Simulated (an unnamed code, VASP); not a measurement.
**ZnC in VASP and in the unnamed code**

The input INCAR:

```
ALGO = Normal
EDIFF = 1E-6
EDIFFG = -0.01
ENCUT = 600
GGA = PE
IBRION = 2
ISIF = 3
ISMEAR = 0
LASPH = True
LCHARG = False
LREAL = False
LWAVE = False
NELM = 60
NSW = 100
PREC = Accurate
SIGMA = 0.1
```

Contents of KPOINTS:

```
k-points
0
Gamma
  20 20 20
```

File POSCAR:

```
ZnC
1.0
    2.7589787898      0.0000000000      0.0000000000
    0.0000000000      2.7589787898      0.0000000000
    0.0000000000      0.0000000000      2.7589787898
Zn C
1 1
Direct
    0.0000000000      0.0000000000      0.0000000000
    0.5000000000      0.5000000000      0.5000000000
```

Input for the unnamed code:

```yaml
crystal:
  lattice:
    - [2.7589787898, 0.0, 0.0]
    - [0.0, 2.7589787898, 0.0]
    - [0.0, 0.0, 2.7589787898]
  atoms:
    - { symbol: Zn, position: [0.0, 0.0, 0.0] }
    - { symbol: C, position: [0.5, 0.5, 0.5] }
basis:
  ecutwfc: 420
kpoints:
  mp_grid: { grid: [20, 20, 20] }
hamiltonian:
  xc: pbe
scf:
  occupations: { method: gaussian, width: 0.1 }
output:
  forces: true
  stress: true
  eigenvalues: true
  write_density: true
  write_potential: true
  elf: true
  volumetric_format: npy
relax:
  adjacent_minimum: "off"
  f_tol: 0.01
  max_steps: 80
  cell: { stress_tol: 0.05 }
```

Alike in both runs: task relaxation of cell and atoms; functional PBE; k mesh 20 × 20 × 20; occupations gaussian, width 0.1 eV; no spin polarisation.

|  | VASP | unnamed code |
| --- | --- | --- |
| version | VASP 6.6.1 | unnamed code |
| potentials or method | VASP PAW PBE potentials, release 64 (Zn, C) | scalar-relativistic, plane waves, PAW |
| plane-wave cutoff (eV) | 600 | 420 |
| valence electrons in the cell | 16 | 16 |

```csv
,VASP,unnamed code,unnamed code less VASP
"gap on the k mesh at the Fermi level, each at its own relaxed structure (eV)",none,none,-
relaxed volume (Å³/atom),10.50,10.46,-0.041
relaxed length of the cell vector where the two differ most in proportion (Å),2.759,2.755,-0.0036
```

A gap of «none» marks a metal or a gap that the smearing closes.

Noted on VASP's run: the relaxation stopped at its first step, so nothing moved.

Time and hardware:

- unnamed code: 26 s of wall time on 1 thread of an Intel Xeon Platinum 8259CL (Skylake/Cascade Lake), started by `dft run input.yaml --threads 1 --pin off --max-ram 2560MiB --backend cpu --events-out ev --progress --plain --runs-dir out`.

Each run was timed once on a host shared with other jobs, which can slow it. The unnamed code's time covers its whole relaxation, of 4 steps. The unnamed code was a development build.
